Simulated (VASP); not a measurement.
# Ti4PdS8 in VASP: single point with PBEsol

Aim: the single point of Ti4PdS8 with PBEsol.

All numbers are computed with VASP 6.6.1; they aren't measurements. Logs are shortened: lines on timing, memory, paths and dates and some standing lists are left out, and cuts for length are marked.

### 1 The cell of the first run

The cell holds a slab with vacuum, 13 atoms: a = 6.820 Å, b = 6.820 Å, c = 14.900 Å, α = 90.00°, β = 90.00°, γ = 120.00°.

### 2 Single point, PBEsol

Input file INCAR:

```
  ALGO = Normal
  EDIFF = 1E-6
  ENCUT = 400
  GGA = PS
  GGA_COMPAT = F
  ISIF = 2
  ISMEAR = 0
  LASPH = T
  LCHARG = T
  LELF = T
  LREAL = F
  LVHAR = T
  LWAVE = F
  NBANDS = 65
  NELM = 120
  NELMDL = -8
  PREC = Accurate
  SIGMA = 0.15
```

Input file KPOINTS:

```
k-points
0
Gamma
  4 4 1
```

Input file POSCAR:

```
Ti4PdS8
1.0
    6.8200000000      0.0000000000      0.0000000000
   -3.4100000000      5.9062930000      0.0000000000
    0.0000000000      0.0000000000     14.9000000000
Ti S Pd
4 8 1
Direct
    0.0141986024      0.0202602546      0.1746955034
    0.0101352537      0.5181188945      0.1599421477
    0.5058072076      0.0135364094      0.1680550336
    0.5061553245      0.5186669540      0.1679175839
    0.3464799788      0.1864010133      0.2647592617
    0.1792725888      0.3439287553      0.0744981879
    0.3465014594      0.6863621564      0.2623077181
    0.1793516280      0.8616976841      0.0745118792
    0.8448279029      0.2135012604      0.2634798658
    0.6779721895      0.3521628541      0.0725722148
    0.8446617231      0.6576439740      0.2634504027
    0.6801227658      0.8532555022      0.0782765101
    0.8377220012     -0.0679483730      0.3406343624
```

Potentials or basis: VASP PAW PBE potentials, release 64 (Ti_sv, S, Pd).

Launch:

```sh
cat potpaw_PBE.64/Ti_sv/POTCAR potpaw_PBE.64/S/POTCAR potpaw_PBE.64/Pd/POTCAR > POTCAR
mpirun -np 1 vasp_std > vasp.out
```

OUTCAR:

```text
EDIFF = 1E-6
   ENCUT = 400
   GGA = PS
   ISIF = 2
   ISMEAR = 0
   LASPH = T
   LREAL = F
   NELM = 120
   NELMDL = -8
   PREC = Accurate

 ion  position               nearest neighbor table
   1  0.014  0.020  0.175-   5 2.38   6 2.43   8 2.43  12 2.44  11 2.52   9 2.52  13 2.68
   2  0.010  0.518  0.160-  10 2.35   9 2.37  11 2.37   6 2.39   8 2.40   7 2.50
   3  0.506  0.014  0.168-   8 2.38  12 2.39   7 2.39   5 2.43  10 2.45   9 2.46
   4  0.506  0.519  0.168-   6 2.38  12 2.39   7 2.39   5 2.44  10 2.45  11 2.46
   5  0.346  0.186  0.265-   1 2.38   3 2.43   4 2.44
   6  0.179  0.344  0.074-   4 2.38   2 2.39   1 2.43
   7  0.347  0.686  0.262-   3 2.39   4 2.39   2 2.50
   8  0.179  0.862  0.075-   3 2.38   2 2.40   1 2.43
   9  0.845  0.214  0.263-  13 2.22   2 2.37   3 2.46   1 2.52
  10  0.678  0.352  0.073-   2 2.35   4 2.45   3 2.45
  11  0.845  0.658  0.263-  13 2.22   2 2.37   4 2.46   1 2.52
  12  0.680  0.853  0.078-   4 2.39   3 2.39   1 2.44
  13  0.838  0.932  0.341-   9 2.22  11 2.22   1 2.68

  LATTYP: Found a hexagonal cell.
 ALAT       =     6.8200000000
 C/A-ratio  =     2.1847507331

  Lattice vectors:

 A1 = (   6.8200000000,   0.0000000000,   0.0000000000)
 A2 = (  -3.4100000000,   5.9062930000,   0.0000000000)
 A3 = (   0.0000000000,   0.0000000000,  14.9000000000)

Analysis of symmetry for initial positions (statically):
=====================================================================
 Subroutine PRICEL returns:
 Original cell was already a primitive cell.

 Routine SETGRP: Setting up the symmetry group for a
 hexagonal supercell.

 Subroutine GETGRP returns: Found  1 space group operations
 (whereof  1 operations were pure point group operations)
 out of a pool of 24 trial point group operations.

The static configuration has the point symmetry C_1 .

Analysis of symmetry for dynamics (positions and initial velocities):
=====================================================================
 Subroutine PRICEL returns:
 Original cell was already a primitive cell.

 Routine SETGRP: Setting up the symmetry group for a
 hexagonal supercell.

 Subroutine GETGRP returns: Found  1 space group operations
 (whereof  1 operations were pure point group operations)
 out of a pool of 24 trial point group operations.

The dynamic configuration has the point symmetry C_1 .

 Subroutine INISYM returns: Found  1 space group operations
 (whereof  1 operations are pure point group operations),
 and found     1 'primitive' translations

----------------------------------------------------------------------------------------

                                     Primitive cell

  volume of cell :     600.1857

  direct lattice vectors                    reciprocal lattice vectors
     6.820000000  0.000000000  0.000000000     0.146627566  0.084655468  0.000000000
    -3.410000000  5.906293000  0.000000000     0.000000000  0.169310937  0.000000000
     0.000000000  0.000000000 14.900000000     0.000000000  0.000000000  0.067114094

  length of vectors
     6.820000000  6.819999780 14.900000000     0.169310931  0.169310937  0.067114094

  position of ions in fractional coordinates (direct lattice)
     0.014198602  0.020260255  0.174695503
     0.010135254  0.518118894  0.159942148
     0.505807208  0.013536409  0.168055034
     0.506155324  0.518666954  0.167917584
     0.346479979  0.186401013  0.264759262
     0.179272589  0.343928755  0.074498188
     0.346501459  0.686362156  0.262307718
     0.179351628  0.861697684  0.074511879
     0.844827903  0.213501260  0.263479866
     0.677972189  0.352162854  0.072572215
     0.844661723  0.657643974  0.263450403
     0.680122766  0.853255502  0.078276510
     0.837722001  0.932051627  0.340634362

  ion indices of the primitive-cell ions
   primitive index   ion index
                 1           1
                 2           2
                 3           3
                 4           4
                 5           5
                 6           6
                 7           7
                 8           8
                 9           9
                10          10
                11          11
                12          12
                13          13

----------------------------------------------------------------------------------------

 KPOINTS: k-points

Automatic generation of k-mesh.
 Grid dimensions read from file:
 generate k-points for:    4    4    1

 Generating k-lattice:

  Cartesian coordinates                     Fractional coordinates (reciprocal lattice)
     0.036656891  0.021163867  0.000000000     0.250000000  0.000000000  0.000000000
     0.000000000  0.042327734  0.000000000     0.000000000  0.250000000  0.000000000
     0.000000000  0.000000000  0.067114094     0.000000000  0.000000000  1.000000000

  Length of vectors
     0.042327733  0.042327734  0.067114094

  Shift w.r.t. Gamma in fractional coordinates (k-lattice)
     0.000000000  0.000000000  0.000000000

 Subroutine IBZKPT returns following result:
 ===========================================

 Found     10 irreducible k-points:

 Following reciprocal coordinates:
            Coordinates               Weight
  0.000000  0.000000  0.000000      1.000000
  0.250000 -0.000000  0.000000      2.000000
  0.000000  0.250000  0.000000      2.000000
 -0.250000  0.250000  0.000000      2.000000
  0.500000 -0.000000  0.000000      1.000000
  0.000000  0.500000  0.000000      1.000000
  0.500000  0.500000  0.000000      1.000000
  0.250000  0.250000  0.000000      2.000000
 -0.250000  0.500000  0.000000      2.000000
  0.500000  0.250000  0.000000      2.000000
   k-points           NKPTS =     10   k-points in BZ     NKDIM =     10   number of bands    NBANDS=     65
   number of dos      NEDOS =    301   number of ions     NIONS =     13
   total plane-waves  NPLWV = 225792
   dimension x,y,z NGX =    48 NGY =   48 NGZ =   98
   dimension x,y,z NGXF=    96 NGYF=   96 NGZF=  196
   ions per type =               4   8   1
   NGX,Y,Z   is equivalent  to a cutoff of  11.70, 11.70, 10.93 a.u.
   NGXF,Y,Z  is equivalent  to a cutoff of  23.40, 23.40, 21.87 a.u.
 SYSTEM =  unknown system
   PREC   = accura    normal or accurate (medium, high low for compatibility)
   ISTART =      0    job   : 0-new  1-cont  2-samecut
   ICHARG =      2    charge: 1-file 2-atom 10-const
   ISPIN  =      1    spin polarized calculation?
   LNONCOLLINEAR =      F non collinear calculations
   LSORBIT =      F    spin-orbit coupling
   LASPH  =      T    aspherical Exc in radial PAW
   ENCUT  =  400.0 eV  29.40 Ry    5.42 a.u.  11.12 11.12 24.30*2*pi/ulx,y,z
   NELM   =    120;   NELMIN=  2; NELMDL= -8     # of ELM steps
   EDIFF  = 0.1E-05   stopping-criterion for ELM
   LREAL  =      F    real-space projection
[... 7 lines left out ...]
   TEBEG  =    0.0;   TEEND  =   0.0 temperature during run
   PSTRESS=    0.0 pullay stress
   NELECT =     106.0000    total number of electrons
   NUPDOWN=      -1.0000    fix difference up-down
   EMIN   =  10.00;   EMAX   =-10.00  energy-range for DOS
   EFERMI =   0.00;   METHOD = LEGACY
   ISMEAR =     0;   SIGMA  =   0.15  broadening in eV -4-tet -1-fermi 0-gaus
   EFERMI_NEDOS =   21; number of points for ismear=-14 and -15
   IALGO  =     38    algorithm
   IMIX   =      4    mixing-type and parameters
     AMIX     =   0.40;   BMIX     =  1.00
     AMIX_MAG =   1.60;   BMIX_MAG =  1.00
  volume/ion in A,a.u.               =      46.17       311.56
  Fermi-wavevector in a.u.,A,eV,Ry     =   0.918505  1.735723 11.478577  0.843652
  Thomas-Fermi vector in A             =   2.043594
   LORBIT       =      0    0 simple, 1 ext, 2 COOP (PROOUT), +10 PAW based schemes
   GGA     = PS    functional components
   LHFCALC =     F    Hartree Fock is set to
   AEXX    =    0.0000 exact exchange contribution
   IVDW    =     0    specifies the selected vdW correction
   LEPSILON=     F    determine dielectric tensor
   LRPA    =     F    only Hartree local field effects (RPA)
 non-spin polarized calculation
 Gauss-broadening in eV      SIGMA  =   0.15
  energy-cutoff  :      400.00
  volume of cell :      600.19
 maximum number of plane-waves:     10919
 NGX is ok and might be reduce to    48
   NGX = 23   NGY = 23   NGZ = 49

 number of electron     105.9999993 magnetization

 Free energy of the ion-electron system (eV)
  ---------------------------------------------------
  ext. energy  EPLUGINS =         0.00000000
  ---------------------------------------------------
  free energy    TOTEN  =       -88.98717643 eV

  energy without entropy =      -88.96557284  energy(sigma->0) =      -88.97637463

 E-fermi :  -0.7187     XC(G=0):  -4.8847

 val. band max:       -0.7766308581   @ k =   0.0000   0.0000   0.0000
 cond. band min:      -0.5827668502   @ k =   0.0000   0.2500   0.0000
 fundamental gap:      0.1938640079
 Fermi energy:        -0.7187312119

 k-point     1 :       0.0000    0.0000    0.0000
  band No.  band energies     occupation
      1     -58.1504      2.00000
      2     -58.1433      2.00000
      3     -58.0855      2.00000
      4     -58.0369      2.00000
      5     -34.5817      2.00000
      6     -34.5693      2.00000
[... 57 lines left out ...]
     64       1.1100      0.00000
     65       1.1516      0.00000

 k-point     2 :       0.2500   -0.0000    0.0000
  band No.  band energies     occupation
      1     -58.1501      2.00000
      2     -58.1434      2.00000
      3     -58.0857      2.00000
      4     -58.0370      2.00000
      5     -34.5671      2.00000
      6     -34.5584      2.00000
[... 533 lines left out ...]
     64       1.0569      0.00000
     65       1.0858      0.00000

 k-point    10 :       0.5000    0.2500    0.0000
  band No.  band energies     occupation
      1     -58.1490      2.00000
      2     -58.1444      2.00000
      3     -58.0858      2.00000
      4     -58.0372      2.00000
      5     -34.5482      2.00000
      6     -34.5425      2.00000
[... 57 lines left out ...]
     64       1.0226      0.00000
     65       1.1407      0.00000

------------------------ aborting loop because EDIFF is reached ----------------------------------------

  FORCE on cell =-STRESS in cart. coord.  units (eV):
  Direction    XX          YY          ZZ          XY          YZ          ZX
  --------------------------------------------------------------------------------------
  -------------------------------------------------------------------------------------
  Total       -1.1429235     -0.1059958     -0.1511306     -0.9022734      0.0728472      0.1261073
  in kB       -3.0509993     -0.2829526     -0.4034385     -2.4085913      0.1944635      0.3366397
  external PRESSURE =      -1.2457968 kB  Pullay stress =       0.0000000 kB

 VOLUME and BASIS-vectors are now :
 -----------------------------------------------------------------------------
  energy-cutoff  :      400.00
  volume of cell :      600.19
      direct lattice vectors                 reciprocal lattice vectors
     6.820000000  0.000000000  0.000000000     0.146627566  0.084655468  0.000000000
    -3.410000000  5.906293000  0.000000000     0.000000000  0.169310937  0.000000000
     0.000000000  0.000000000 14.900000000     0.000000000  0.000000000  0.067114094

 POSITION                                       TOTAL-FORCE (eV/Angst)
 -----------------------------------------------------------------------------------
      0.02775      0.11966      2.60296        -0.002408     -0.000217     -0.001058
     -1.69766      3.06016      2.38314         0.003341      0.003921     -0.002485
      3.40345      0.07995      2.50402        -0.004776     -0.003618     -0.003693
      1.68332      3.06340      2.50197        -0.009255     -0.003672     -0.000547
      1.72737      1.10094      3.94491         0.000743      0.000255      0.022758
      0.04984      2.03134      1.11002        -0.007026     -0.003119     -0.023004
      0.02264      4.05386      3.90838        -0.005498     -0.002776      0.020532
     -1.71521      5.08944      1.11023        -0.005423     -0.005569     -0.022511
      5.03369      1.26100      3.92585        -0.009171      0.001257      0.025652
      3.42289      2.07998      1.08133        -0.002138     -0.002422     -0.022251
      3.51803      3.88424      3.92541        -0.001485     -0.009924      0.025771
      1.72884      5.03958      1.16632        -0.004367     -0.001413     -0.028019
      2.53497      5.50497      5.07545         0.047462      0.027295      0.008855
 -----------------------------------------------------------------------------------
    total drift:                               -0.001020     -0.000527      0.000816

  FREE ENERGIE OF THE ION-ELECTRON SYSTEM (eV)
  ---------------------------------------------------
  free  energy   TOTEN  =       -88.9871764296 eV

  energy  without entropy=      -88.9655728401  energy(sigma->0) =      -88.97637463
```

Wall time 20 min (1 thread of Oxide Virtual Turin-like, shared host); peak memory 0.57 GiB.

Results:

```
Free energy            : -88.9872 eV
Largest force          : 0.055 eV/Å
Band gap on the k mesh : 0.19 eV (least direct gap 0.22 eV)
```

Forces on the atoms (eV/Å):
```
Ti  -0.002  0.000 -0.001
Ti   0.003  0.004 -0.002
Ti  -0.005 -0.004 -0.004
Ti  -0.009 -0.004 -0.001
S    0.001  0.000  0.023
S   -0.007 -0.003 -0.023
S   -0.005 -0.003  0.021
S   -0.005 -0.006 -0.023
S   -0.009  0.001  0.026
S   -0.002 -0.002 -0.022
S   -0.001 -0.010  0.026
S   -0.004 -0.001 -0.028
Pd   0.047  0.027  0.009
```

Caveat: there is no dipole correction, which matters where the two faces differ; the PAW data sets were made with another functional, which shifts forces and pressure a little.
